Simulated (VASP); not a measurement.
# Cs (C2/m) in VASP: single point with PBEsol

Aim: the single point of Cs with PBEsol.

Program: VASP 6.6.1. These are calculated values, not measurements. Logs are shortened: lines on timing, memory, paths and dates and some standing lists are left out, and cuts for length are marked.

**1. The cell of the first run**

The typed cell holds 2 atoms: a = 5.898 Å, b = 8.589 Å, c = 5.202 Å, α = 90.00°, β = 124.47°, γ = 90.00°.

**2. Single point, PBEsol**

INCAR reads:

```
SYSTEM = Cs
ALGO = Fast
EDIFF = 1E-6
ENCUT = 520
GGA = PS
ISIF = 2
ISMEAR = 0
LASPH = .True.
LCHARG = .False.
LREAL = .False.
LWAVE = .False.
NBANDS = 16
NELM = 100
PREC = Accurate
SIGMA = 0.1
```

KPOINTS reads:

```
k-points
0
Gamma
  10 6 10
  0 0 0
```

POSCAR reads:

```
Cs
1.0
    5.8982125295      0.0000000000      0.0000000000
    0.0000000000      8.5889076650      0.0000000000
   -2.9439619987      0.0000000000      4.2889618940
Cs
2
Direct
    0.0000000000      0.0000000000      0.5000000000
    0.5000000000      0.5000000000      0.5000000000
```

Potentials or basis: VASP PAW PBE potentials, release 64 (Cs_sv).

The run is started by

```bash
$ cat potpaw_PBE.64/Cs_sv/POTCAR > POTCAR
$ mpirun -np 1 vasp_std > vasp.out
```

OUTCAR:

```text
SYSTEM = Cs
   EDIFF = 1E-6
   ENCUT = 520
   GGA = PS
   ISIF = 2
   ISMEAR = 0
   LASPH = .True.
   LREAL = .False.
   NELM = 100
   PREC = Accurate

 ion  position               nearest neighbor table
   1  0.000  0.000  0.500-
   2  0.500  0.500  0.500-

  LATTYP: Found a simple monoclinic cell.
 ALAT       =     5.2021251790
 B/A-ratio  =     1.6510382525
 C/A-ratio  =     1.0011205700
 COS(beta)  =    -0.3579594870

  Lattice vectors:

 A1 = (  -2.9439619987,   0.0000000000,   4.2889618940)
 A2 = (   0.0000000000,   8.5889076650,   0.0000000000)
 A3 = (  -2.9542505308,   0.0000000000,  -4.2889618940)

Analysis of symmetry for initial positions (statically):
=====================================================================
 Subroutine PRICEL returns following result:

  LATTYP: Found a base centered monoclinic cell.
 ALAT       =     5.8982125295
 B/A-ratio  =     1.4561882303
 C/A-ratio  =     0.8819833387
 COS(beta)  =    -0.5659152553

  Lattice vectors:

 A1 = (   2.9491062647,  -4.2944538325,   0.0000000000)
 A2 = (   2.9491062647,   4.2944538325,   0.0000000000)
 A3 = (  -2.9439619987,   0.0000000000,   4.2889618940)

   2 primitive cells build up your supercell.

 Routine SETGRP: Setting up the symmetry group for a
 simple monoclinic supercell.

 Subroutine GETGRP returns: Found  4 space group operations
 (whereof  4 operations were pure point group operations)
 out of a pool of  4 trial point group operations.

The static configuration has the point symmetry C_2h.

Analysis of symmetry for dynamics (positions and initial velocities):
=====================================================================
 Subroutine PRICEL returns following result:

  LATTYP: Found a base centered monoclinic cell.
 ALAT       =     5.8982125295
 B/A-ratio  =     1.4561882303
 C/A-ratio  =     0.8819833387
 COS(beta)  =    -0.5659152553

  Lattice vectors:

 A1 = (   2.9491062647,  -4.2944538325,   0.0000000000)
 A2 = (   2.9491062647,   4.2944538325,   0.0000000000)
 A3 = (  -2.9439619987,   0.0000000000,   4.2889618940)

   2 primitive cells build up your supercell.

 Routine SETGRP: Setting up the symmetry group for a
 simple monoclinic supercell.

 Subroutine GETGRP returns: Found  4 space group operations
 (whereof  4 operations were pure point group operations)
 out of a pool of  4 trial point group operations.

The dynamic configuration has the point symmetry C_2h.

 Subroutine INISYM returns: Found  4 space group operations
 (whereof  4 operations are pure point group operations),
 and found     2 'primitive' translations

----------------------------------------------------------------------------------------

                                     Primitive cell

  volume of cell :     108.6377

  direct lattice vectors                    reciprocal lattice vectors
     2.949106265 -4.294453833  0.000000000     0.169542890 -0.116429241  0.116374973
     2.949106265  4.294453833  0.000000000     0.169542890  0.116429241  0.116374973
    -2.943961999  0.000000000  4.288961894     0.000000000  0.000000000  0.233156653

  length of vectors
     5.209564423  5.209564423  5.202125179     0.236312704  0.236312704  0.233156653

  position of ions in fractional coordinates (direct lattice)
     0.000000000  0.000000000  0.500000000

  ion indices of the primitive-cell ions
   primitive index   ion index
                 1           1

----------------------------------------------------------------------------------------

 KPOINTS: k-points

Automatic generation of k-mesh.
 Grid dimensions read from file:
 generate k-points for:   10    6   10

 Generating k-lattice:

  Cartesian coordinates                     Fractional coordinates (reciprocal lattice)
     0.016954289  0.000000000  0.011637497     0.100000000  0.000000000  0.000000000
     0.000000000  0.019404873  0.000000000     0.000000000  0.166666667  0.000000000
     0.000000000  0.000000000  0.023315665     0.000000000  0.000000000  0.100000000

  Length of vectors
     0.020564028  0.019404873  0.023315665

  Shift w.r.t. Gamma in fractional coordinates (k-lattice)
     0.000000000  0.000000000  0.000000000

 Subroutine IBZKPT returns following result:
 ===========================================

 Found    208 irreducible k-points:

 Following reciprocal coordinates:
            Coordinates               Weight
  0.000000  0.000000  0.000000      1.000000
  0.100000  0.000000  0.000000      2.000000
  0.200000  0.000000  0.000000      2.000000
  0.300000  0.000000  0.000000      2.000000
  0.400000  0.000000  0.000000      2.000000
  0.500000  0.000000  0.000000      1.000000
[... 16 lines left out ...]
  0.400000  0.500000  0.000000      2.000000
  0.500000  0.500000  0.000000      1.000000
 [... further k-points ...]
   k-points           NKPTS =    208   k-points in BZ     NKDIM =    208   number of bands    NBANDS=     16
   number of dos      NEDOS =    301   number of ions     NIONS =      2
   total plane-waves  NPLWV = 122880
   dimension x,y,z NGX =    48 NGY =   64 NGZ =   40
   dimension x,y,z NGXF=    96 NGYF=  128 NGZF=   80
   ions per type =               2
   NGX,Y,Z   is equivalent  to a cutoff of  13.53, 12.39, 12.78 a.u.
   NGXF,Y,Z  is equivalent  to a cutoff of  27.06, 24.78, 25.57 a.u.
 SYSTEM =  Cs
   PREC   = accura    normal or accurate (medium, high low for compatibility)
   ISTART =      0    job   : 0-new  1-cont  2-samecut
   ICHARG =      2    charge: 1-file 2-atom 10-const
   ISPIN  =      1    spin polarized calculation?
   LNONCOLLINEAR =      F non collinear calculations
   LSORBIT =      F    spin-orbit coupling
   LASPH  =      T    aspherical Exc in radial PAW
   ENCUT  =  520.0 eV  38.22 Ry    6.18 a.u.  10.97 15.97  9.67*2*pi/ulx,y,z
   NELM   =    100;   NELMIN=  2; NELMDL= -5     # of ELM steps
   EDIFF  = 0.1E-05   stopping-criterion for ELM
   LREAL  =      F    real-space projection
   EDIFFG = 0.1E-04   stopping-criterion for IOM
   NSW    =      0    number of steps for IOM
   IBRION =     -1    ionic relax: 0-MD 1-quasi-New 2-CG
   NFREE  =      0    steps in history (QN), initial steepest desc. (CG)
   ISIF   =      2    stress and relaxation
   ISYM   =      2    0-nonsym 1-usesym 2-fastsym
   POTIM  = 0.5000    time-step for ionic-motion
   TEBEG  =    0.0;   TEEND  =   0.0 temperature during run
   PSTRESS=    0.0 pullay stress
   NELECT =      18.0000    total number of electrons
   NUPDOWN=      -1.0000    fix difference up-down
   EMIN   =  10.00;   EMAX   =-10.00  energy-range for DOS
   EFERMI =   0.00;   METHOD = LEGACY
   ISMEAR =     0;   SIGMA  =   0.10  broadening in eV -4-tet -1-fermi 0-gaus
   EFERMI_NEDOS =   21; number of points for ismear=-14 and -15
   IALGO  =     68    algorithm
   IMIX   =      4    mixing-type and parameters
     AMIX     =   0.40;   BMIX     =  1.00
     AMIX_MAG =   1.60;   BMIX_MAG =  1.00
  volume/ion in A,a.u.               =     108.64       733.12
  Fermi-wavevector in a.u.,A,eV,Ry     =   0.713667  1.348635  6.929723  0.509320
  Thomas-Fermi vector in A             =   1.801365
   LORBIT       =      0    0 simple, 1 ext, 2 COOP (PROOUT), +10 PAW based schemes
   GGA     = PS    functional components
   LHFCALC =     F    Hartree Fock is set to
   AEXX    =    0.0000 exact exchange contribution
   IVDW    =     0    specifies the selected vdW correction
   LEPSILON=     F    determine dielectric tensor
   LRPA    =     F    only Hartree local field effects (RPA)
 non-spin polarized calculation
 RMM-DIIS sequential band-by-band and
 Gauss-broadening in eV      SIGMA  =   0.10
  energy-cutoff  :      520.00
  volume of cell :      217.28
 maximum number of plane-waves:      5884
 NGX is ok and might be reduce to    48

 number of electron      18.0000000 magnetization

 Free energy of the ion-electron system (eV)
  ---------------------------------------------------
  ext. energy  EPLUGINS =         0.00000000
  ---------------------------------------------------
  free energy    TOTEN  =        -1.88817541 eV

  energy without entropy =       -1.87313514  energy(sigma->0) =       -1.88065527

 E-fermi :   0.5179     XC(G=0):  -5.6270

 val. band max:        0.5087027896   @ k =   0.4000   0.3333   0.5000
 cond. band min:       0.5239079359   @ k =  -0.2000   0.1667   0.1000
 fundamental gap:      0.0152051463
 Fermi energy:         0.5178698774

 k-point     1 :       0.0000    0.0000    0.0000
  band No.  band energies     occupation
      1     -23.2990      2.00000
      2     -23.2903      2.00000
      3     -10.1769      2.00000
      4     -10.0608      2.00000
      5     -10.0090      2.00000
      6     -10.0088      2.00000
[... 8 lines left out ...]
     15       3.0952      0.00000
     16       3.7319      0.00000

 k-point     2 :       0.1000    0.0000    0.0000
  band No.  band energies     occupation
      1     -23.2983      2.00000
      2     -23.2901      2.00000
      3     -10.1715      2.00000
      4     -10.0661      2.00000
      5     -10.0218      2.00000
      6     -10.0132      2.00000
[... 8 lines left out ...]
     15       3.1256      0.00000
     16       3.6329      0.00000

 k-point     3 :       0.2000    0.0000    0.0000
  band No.  band energies     occupation
      1     -23.2966      2.00000
      2     -23.2896      2.00000
      3     -10.1561      2.00000
      4     -10.0852      2.00000
      5     -10.0557      2.00000
      6     -10.0237      2.00000
[... 8 lines left out ...]
     15       3.3717      0.00000
     16       3.6673      0.00000

 k-point     4 :       0.3000    0.0000    0.0000
  band No.  band energies     occupation
      1     -23.2942      2.00000
      2     -23.2891      2.00000
      3     -10.1332      2.00000
      4     -10.1149      2.00000
      5     -10.0972      2.00000
      6     -10.0342      2.00000
[... 8 lines left out ...]
     15       3.6247      0.00000
     16       3.7978      0.00000
[... 324 lines left out ...]
 k-point    22 :       0.3000    0.5000    0.0000
  band No.  band energies     occupation
      1     -23.2917      2.00000
      2     -23.2917      2.00000
      3     -10.1414      2.00000
      4     -10.1414      2.00000
      5     -10.0563      2.00000
      6     -10.0563      2.00000
[... 8 lines left out ...]
     15       3.8056      0.00000
     16       3.8061      0.00000

 k-point    23 :       0.4000    0.5000    0.0000
  band No.  band energies     occupation
      1     -23.2905      2.00000
      2     -23.2905      2.00000
      3     -10.1662      2.00000
      4     -10.1662      2.00000
      5     -10.0630      2.00000
      6     -10.0630      2.00000
[... 8 lines left out ...]
     15       3.8624      0.00000
     16       3.8625      0.00000

 k-point    24 :       0.5000    0.5000    0.0000
  band No.  band energies     occupation
      1     -23.2901      2.00000
      2     -23.2901      2.00000
      3     -10.1762      2.00000
      4     -10.1762      2.00000
      5     -10.0650      2.00000
      6     -10.0650      2.00000
[... 8 lines left out ...]
     15       3.8470      0.00000
     16       3.8474      0.00000

 [... further k-points ...]

------------------------ aborting loop because EDIFF is reached ----------------------------------------

  FORCE on cell =-STRESS in cart. coord.  units (eV):
  Direction    XX          YY          ZZ          XY          YZ          ZX
  --------------------------------------------------------------------------------------
  -------------------------------------------------------------------------------------
  Total       -0.0173475     -0.0235184      0.0114298      0.0000000      0.0000000     -0.0018626
  in kB       -0.1279195     -0.1734236      0.0842830      0.0000000      0.0000000     -0.0137347
  external PRESSURE =      -0.0723534 kB  Pullay stress =       0.0000000 kB

 VOLUME and BASIS-vectors are now :
 -----------------------------------------------------------------------------
  energy-cutoff  :      520.00
  volume of cell :      217.28
      direct lattice vectors                 reciprocal lattice vectors
     5.898212530  0.000000000  0.000000000     0.169542890  0.000000000  0.116374973
     0.000000000  8.588907665  0.000000000     0.000000000  0.116429241  0.000000000
    -2.943961999  0.000000000  4.288961894     0.000000000  0.000000000  0.233156653

 POSITION                                       TOTAL-FORCE (eV/Angst)
 -----------------------------------------------------------------------------------
     -1.47198      0.00000      2.14448         0.000000      0.000000      0.000000
      1.47713      4.29445      2.14448        -0.000000     -0.000000     -0.000000
 -----------------------------------------------------------------------------------
    total drift:                               -0.000000     -0.000000     -0.000000

  FREE ENERGIE OF THE ION-ELECTRON SYSTEM (eV)
  ---------------------------------------------------
  free  energy   TOTEN  =        -1.8881754133 eV

  energy  without entropy=       -1.8731351367  energy(sigma->0) =       -1.88065527
```

Run time: 11 min. Hardware: 1 thread of Intel Xeon (Emerald Rapids), shared host; peak memory 0.75 GiB.

What came out:

* Free energy: -1.8882 eV
* Pressure: 0.0 GPa
* Band gap on the k mesh: zero (bands 9 and 10 overlap by 1.87 eV)

Levels at points of the mesh, in eV from the Fermi level:
| k point | band 5 | band 6 | band 7 | band 8 | band 9 | band 10 | band 11 | band 12 | band 13 | band 14 |
| --- | --- | --- | --- | --- | --- | --- | --- | --- | --- | --- |
| (0.00, 0.00, 0.00) | -10.53 | -10.53 | -10.53 | -10.52 | -1.75 | -0.02 | 0.89 | 1.73 | 2.45 | 2.57 |
| (0.50, 0.00, 0.00) | -10.60 | -10.60 | -10.55 | -10.55 | 0.05 | 0.05 | 1.12 | 1.12 | 1.44 | 1.44 |
| (0.00, 0.50, 0.00) | -10.55 | -10.55 | -10.53 | -10.53 | -1.08 | -1.08 | 1.71 | 1.71 | 2.07 | 2.07 |
| (0.50, 0.50, 0.00) | -10.58 | -10.58 | -10.53 | -10.53 | 0.02 | 0.02 | 0.95 | 0.95 | 1.60 | 1.60 |
| (0.00, 0.00, 0.50) | -10.65 | -10.64 | -10.58 | -10.52 | -0.01 | 0.58 | 0.63 | 0.90 | 1.73 | 3.07 |
| (0.50, 0.00, 0.50) | -10.60 | -10.60 | -10.55 | -10.55 | 0.05 | 0.05 | 1.12 | 1.12 | 1.44 | 1.44 |
| (0.00, 0.50, 0.50) | -10.61 | -10.61 | -10.59 | -10.59 | 0.57 | 0.57 | 0.73 | 0.73 | 2.06 | 2.06 |
| (0.50, 0.50, 0.50) | -10.58 | -10.58 | -10.53 | -10.53 | 0.02 | 0.02 | 0.96 | 0.96 | 1.60 | 1.60 |

Caveat: the PAW data sets were made with another functional, which shifts forces and pressure a little; spin-orbit coupling is left out, which moves the levels of the heavy elements.
